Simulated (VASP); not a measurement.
# TaS2 in VASP: single point with PBE+D4

Aim: the single point of TaS2 with PBE+D4.

Program: VASP 6.6.1. These are calculated values, not measurements. Logs are shortened: lines on timing, memory, paths and dates and some standing lists are left out, and cuts for length are marked.

## Step 1: The cell of the first run

The cell holds a slab with vacuum, 3 atoms: a = 3.290 Å, b = 3.290 Å, c = 25.900 Å, α = 90.00°, β = 90.00°, γ = 120.00°.

## Step 2: Single point, PBE+D4

File INCAR:

```
ALGO     = Normal         # electronic algorithm
DIPOL    = 0.5 0.5 0.346
EDIFF    = 1E-6           # SCF threshold, eV
ENCUT    = 400            # plane-wave cutoff, eV
GGA      = PE             # functional
GGA_COMPAT= F            
IDIPOL   = 3            
ISIF     = 2              # what is computed and relaxed
ISMEAR   = 0              # smearing method
IVDW     = 13             # dispersion correction
LASPH    = T              # aspherical terms in the spheres
LCHARG   = F              # write CHGCAR
LDIPOL   = T            
LREAL    = F              # projectors in reciprocal space
LWAVE    = F              # write WAVECAR
NBANDS   = 18             # bands
NELM     = 120            # most SCF steps
NELMDL   = -8           
PREC     = Accurate       # precision mode
SIGMA    = 0.04           # smearing width, eV
```

File KPOINTS:

```
k-points
0
Gamma
  12 12 1
```

File POSCAR:

```
TaS2
1.0
    3.2901700926      0.0000000000      0.0000000000
   -1.6450850463      2.8493708830      0.0000000000
    0.0000000000      0.0000000000     25.9000000000
S Ta
2 1
Direct
    0.6666666667      0.3333333333      0.2852415162
    0.6666666667      0.3333333333      0.4067825791
    0.3333333333      0.6666666667      0.3460284581
```

Potentials or basis: VASP PAW PBE potentials, release 64 (S, Ta_pv).

Launch:

```
cat potpaw_PBE.64/S/POTCAR potpaw_PBE.64/Ta_pv/POTCAR > POTCAR
mpirun -np 1 vasp_std > vasp.out
```

OUTCAR:

```text
EDIFF = 1E-6
   ENCUT = 400
   GGA = PE
   ISIF = 2
   ISMEAR = 0
   IVDW = 13
   LASPH = T
   LREAL = F
   NELM = 120
   NELMDL = -8
   PREC = Accurate

 ion  position               nearest neighbor table
   1  0.667  0.333  0.285-   3 2.47   3 2.47   3 2.47
   2  0.667  0.333  0.407-   3 2.47   3 2.47   3 2.47
   3  0.333  0.667  0.346-   2 2.47   2 2.47   2 2.47   1 2.47   1 2.47   1 2.47

  LATTYP: Found a hexagonal cell.
 ALAT       =     3.2901700926
 C/A-ratio  =     7.8719334475

  Lattice vectors:

 A1 = (   3.2901700926,   0.0000000000,   0.0000000000)
 A2 = (  -1.6450850463,   2.8493708830,   0.0000000000)
 A3 = (   0.0000000000,   0.0000000000,  25.9000000000)

Analysis of symmetry for initial positions (statically):
=====================================================================
 Subroutine PRICEL returns:
 Original cell was already a primitive cell.

 Routine SETGRP: Setting up the symmetry group for a
 hexagonal supercell.

 Subroutine GETGRP returns: Found  6 space group operations
 (whereof  6 operations were pure point group operations)
 out of a pool of 24 trial point group operations.

The static configuration has the point symmetry C_3v.

Analysis of symmetry for dynamics (positions and initial velocities):
=====================================================================
 Subroutine PRICEL returns:
 Original cell was already a primitive cell.

 Routine SETGRP: Setting up the symmetry group for a
 hexagonal supercell.

 Subroutine GETGRP returns: Found  6 space group operations
 (whereof  6 operations were pure point group operations)
 out of a pool of 24 trial point group operations.

The dynamic configuration has the point symmetry C_3v.

 Subroutine INISYM returns: Found  6 space group operations
 (whereof  6 operations are pure point group operations),
 and found     1 'primitive' translations

----------------------------------------------------------------------------------------

                                     Primitive cell

  volume of cell :     242.8103

  direct lattice vectors                    reciprocal lattice vectors
     3.290170093  0.000000000  0.000000000     0.303935654  0.175477332  0.000000000
    -1.645085046  2.849370883  0.000000000     0.000000000  0.350954664  0.000000000
     0.000000000  0.000000000 25.900000000     0.000000000  0.000000000  0.038610039

  length of vectors
     3.290170093  3.290170093 25.900000000     0.350954664  0.350954664  0.038610039

  position of ions in fractional coordinates (direct lattice)
     0.666666667  0.333333333  0.285241516
     0.666666667  0.333333333  0.406782579
     0.333333333  0.666666667  0.346028458

  ion indices of the primitive-cell ions
   primitive index   ion index
                 1           1
                 2           2
                 3           3

----------------------------------------------------------------------------------------

 KPOINTS: k-points

Automatic generation of k-mesh.
 Grid dimensions read from file:
 generate k-points for:   12   12    1

 Generating k-lattice:

  Cartesian coordinates                     Fractional coordinates (reciprocal lattice)
     0.025327971  0.014623111  0.000000000     0.083333333  0.000000000  0.000000000
     0.000000000  0.029246222  0.000000000     0.000000000  0.083333333  0.000000000
     0.000000000  0.000000000  0.038610039     0.000000000  0.000000000  1.000000000

  Length of vectors
     0.029246222  0.029246222  0.038610039

  Shift w.r.t. Gamma in fractional coordinates (k-lattice)
     0.000000000  0.000000000  0.000000000

 Subroutine IBZKPT returns following result:
 ===========================================

 Found     19 irreducible k-points:

 Following reciprocal coordinates:
            Coordinates               Weight
  0.000000  0.000000  0.000000      1.000000
  0.083333  0.000000  0.000000      6.000000
  0.166667  0.000000  0.000000      6.000000
  0.250000  0.000000  0.000000      6.000000
  0.333333 -0.000000  0.000000      6.000000
  0.416667  0.000000  0.000000      6.000000
[... 11 lines left out ...]
  0.333333  0.250000  0.000000     12.000000
  0.333333  0.333333  0.000000      2.000000
   k-points           NKPTS =     19   k-points in BZ     NKDIM =     19   number of bands    NBANDS=     18
   number of dos      NEDOS =    301   number of ions     NIONS =      3
   total plane-waves  NPLWV = 103680
   dimension x,y,z NGX =    24 NGY =   24 NGZ =  180
   dimension x,y,z NGXF=    48 NGYF=   48 NGZF=  360
   ions per type =               2   1
   NGX,Y,Z   is equivalent  to a cutoff of  12.13, 12.13, 11.55 a.u.
   NGXF,Y,Z  is equivalent  to a cutoff of  24.25, 24.25, 23.11 a.u.
 SYSTEM =  unknown system
   PREC   = accura    normal or accurate (medium, high low for compatibility)
   ISTART =      0    job   : 0-new  1-cont  2-samecut
   ICHARG =      2    charge: 1-file 2-atom 10-const
   ISPIN  =      1    spin polarized calculation?
   LNONCOLLINEAR =      F non collinear calculations
   LSORBIT =      F    spin-orbit coupling
   LASPH  =      T    aspherical Exc in radial PAW
   ENCUT  =  400.0 eV  29.40 Ry    5.42 a.u.   5.37  5.37 42.24*2*pi/ulx,y,z
   NELM   =    120;   NELMIN=  2; NELMDL= -8     # of ELM steps
   EDIFF  = 0.1E-05   stopping-criterion for ELM
   LREAL  =      F    real-space projection
   EDIFFG = 0.1E-04   stopping-criterion for IOM
   NSW    =      0    number of steps for IOM
   IBRION =     -1    ionic relax: 0-MD 1-quasi-New 2-CG
   NFREE  =      0    steps in history (QN), initial steepest desc. (CG)
   ISIF   =      2    stress and relaxation
   ISYM   =      2    0-nonsym 1-usesym 2-fastsym
   POTIM  = 0.5000    time-step for ionic-motion
   TEBEG  =    0.0;   TEEND  =   0.0 temperature during run
   PSTRESS=    0.0 pullay stress
   NELECT =      23.0000    total number of electrons
   NUPDOWN=      -1.0000    fix difference up-down
   EMIN   =  10.00;   EMAX   =-10.00  energy-range for DOS
   EFERMI =   0.00;   METHOD = LEGACY
   ISMEAR =     0;   SIGMA  =   0.04  broadening in eV -4-tet -1-fermi 0-gaus
   EFERMI_NEDOS =   21; number of points for ismear=-14 and -15
   IALGO  =     38    algorithm
   IMIX   =      4    mixing-type and parameters
     AMIX     =   0.40;   BMIX     =  1.00
     AMIX_MAG =   1.60;   BMIX_MAG =  1.00
  volume/ion in A,a.u.               =      80.94       546.19
  Fermi-wavevector in a.u.,A,eV,Ry     =   0.746268  1.410243  7.577310  0.556917
  Thomas-Fermi vector in A             =   1.842050
   LORBIT       =      0    0 simple, 1 ext, 2 COOP (PROOUT), +10 PAW based schemes
   GGA     = PE    functional components
   LHFCALC =     F    Hartree Fock is set to
   AEXX    =    0.0000 exact exchange contribution
   IVDW    =    13    specifies the selected vdW correction
   LEPSILON=     F    determine dielectric tensor
   LRPA    =     F    only Hartree local field effects (RPA)
 non-spin polarized calculation
 Gauss-broadening in eV      SIGMA  =   0.04
  energy-cutoff  :      400.00
  volume of cell :      242.81
 maximum number of plane-waves:      4477
 NGX is ok and might be reduce to    24
   NGX = 11   NGY = 11   NGZ = 85

 dipolmoment           0.000000      0.000000      0.000002 electrons x Angstroem

 number of electron      22.9999996 magnetization

 dipolmoment           0.000000      0.000000     -0.000101 electrons x Angstroem

 Free energy of the ion-electron system (eV)
  ---------------------------------------------------
  ext. energy  EPLUGINS =         0.00000000
  ---------------------------------------------------
  free energy    TOTEN  =       -23.19468247 eV

  energy without entropy =      -23.19345338  energy(sigma->0) =      -23.19406792

 E-fermi :  -3.3699     XC(G=0):  -2.8833

 val. band max:       -3.3732409023   @ k =   0.2500   0.0000   0.0000
 cond. band min:      -3.2906772840   @ k =   0.3333   0.1667   0.0000
 fundamental gap:      0.0825636182
 Fermi energy:        -3.3698882927

 k-point     1 :       0.0000    0.0000    0.0000
  band No.  band energies     occupation
      1     -37.8222      2.00000
      2     -37.6869      2.00000
      3     -37.6869      2.00000
      4     -17.4556      2.00000
      5     -15.8969      2.00000
      6      -9.0419      2.00000
[... 10 lines left out ...]
     17       1.4750      0.00000
     18       2.2199      0.00000

 k-point     2 :       0.0833    0.0000    0.0000
  band No.  band energies     occupation
      1     -37.8178      2.00000
      2     -37.7103      2.00000
      3     -37.6923      2.00000
      4     -17.3528      2.00000
      5     -15.8648      2.00000
      6      -8.9163      2.00000
[... 10 lines left out ...]
     17       1.9009      0.00000
     18       2.3522      0.00000

 k-point     3 :       0.1667    0.0000    0.0000
  band No.  band energies     occupation
      1     -37.8057      2.00000
      2     -37.7738      2.00000
      3     -37.7068      2.00000
      4     -17.0618      2.00000
      5     -15.7742      2.00000
      6      -8.5752      2.00000
[... 10 lines left out ...]
     17       2.5631      0.00000
     18       2.7290      0.00000

 k-point     4 :       0.2500    0.0000    0.0000
  band No.  band energies     occupation
      1     -37.8593      2.00000
      2     -37.7892      2.00000
      3     -37.7266      2.00000
      4     -16.6352      2.00000
      5     -15.6423      2.00000
      6      -8.2132      2.00000
[... 270 lines left out ...]
      4     -15.6427      2.00000
      5     -15.3224      2.00000
      6      -8.4156      2.00000
[... 10 lines left out ...]
     17       3.8350      0.00000
     18       4.7879      0.00000

 k-point    18 :       0.3333    0.2500    0.0000
  band No.  band energies     occupation
      1     -37.9680      2.00000
      2     -37.8644      2.00000
      3     -37.7499      2.00000
      4     -15.4343      2.00000
      5     -15.2512      2.00000
      6      -8.3769      2.00000
[... 10 lines left out ...]
     17       3.4103      0.00000
     18       4.6384      0.00000

 k-point    19 :       0.3333    0.3333    0.0000
  band No.  band energies     occupation
      1     -37.9424      2.00000
      2     -37.9041      2.00000
      3     -37.7477      2.00000
      4     -15.3586      2.00000
      5     -15.2211      2.00000
      6      -8.3865      2.00000
[... 10 lines left out ...]
     17       3.7161      0.00000
     18       4.0227      0.00000

------------------------ aborting loop because EDIFF is reached ----------------------------------------

 vacuum level on the upper side and lower side of the slab       (xc-potential included)        -0.008        -0.006

  DFT-D4 for vdW energy calculation

  Edisp (eV):   -0.73384

  FORCE on cell =-STRESS in cart. coord.  units (eV):
  Direction    XX          YY          ZZ          XY          YZ          ZX
  --------------------------------------------------------------------------------------
  -------------------------------------------------------------------------------------
  Total       0.78669     0.78669    -0.01594     0.00000    -0.00000    -0.00000
  in kB       5.19097     5.19097    -0.10516     0.00000    -0.00000    -0.00000
  external pressure =        3.43 kB  Pullay stress =        0.00 kB

 VOLUME and BASIS-vectors are now :
 -----------------------------------------------------------------------------
  energy-cutoff  :      400.00
  volume of cell :      242.81
      direct lattice vectors                 reciprocal lattice vectors
     3.290170093  0.000000000  0.000000000     0.303935654  0.175477332  0.000000000
    -1.645085046  2.849370883  0.000000000     0.000000000  0.350954664  0.000000000
     0.000000000  0.000000000 25.900000000     0.000000000  0.000000000  0.038610039

 POSITION                                       TOTAL-FORCE (eV/Angst)
 -----------------------------------------------------------------------------------
      1.64509      0.94979      7.38776         0.000000      0.000000      0.005190
      1.64509      0.94979     10.53567        -0.000000      0.000000      0.005079
     -0.00000      1.89958      8.96214         0.000000     -0.000000     -0.010269
 -----------------------------------------------------------------------------------
    total drift:                               -0.000000      0.000000     -0.000212

  FREE ENERGIE OF THE ION-ELECTRON SYSTEM (eV)
  ---------------------------------------------------
  free  energy   TOTEN  =       -23.9285269899 eV

  energy  without entropy=      -23.9272978976  energy(sigma->0) =      -23.92791244

 vacuum level on the upper side and lower side of the slab         2.509         2.511
```

It took 65 s on 1 thread of Intel Xeon 8481C, shared host; peak memory 0.32 GiB.

What came out:

```
Free energy                : -23.9285 eV
Largest force              : 0.010 eV/Å
Band gap on the k mesh     : zero (an odd number of electrons rules out a gap without spin polarisation)
Dispersion energy per atom : -0.245 eV
```

Forces on the atoms (eV/Å):
```
S    0.000  0.000  0.005
S    0.000  0.000  0.005
Ta   0.000  0.000 -0.010
```

Levels at points of the mesh, in eV from the Fermi level:
```tsv
k point	band 7	band 8	band 9	band 10	band 11	band 12	band 13	band 14	band 15	band 16
(0.00, 0.00, 0.00)	-2.32	-2.32	-1.64	-1.17	-1.17	0.94	3.39	3.39	3.43	3.43
(0.50, 0.00, 0.00)	-4.46	-3.83	-2.85	-1.63	-1.13	-0.27	3.84	4.20	4.54	5.37
```

Caveat: spin-orbit coupling is left out, which moves the levels of the heavy elements; an odd number of electrons without spin polarisation forces a metal; a magnetic or distorted state may lie lower.

The gap in the log of VASP goes by the Fermi energy; the results here count the filled bands.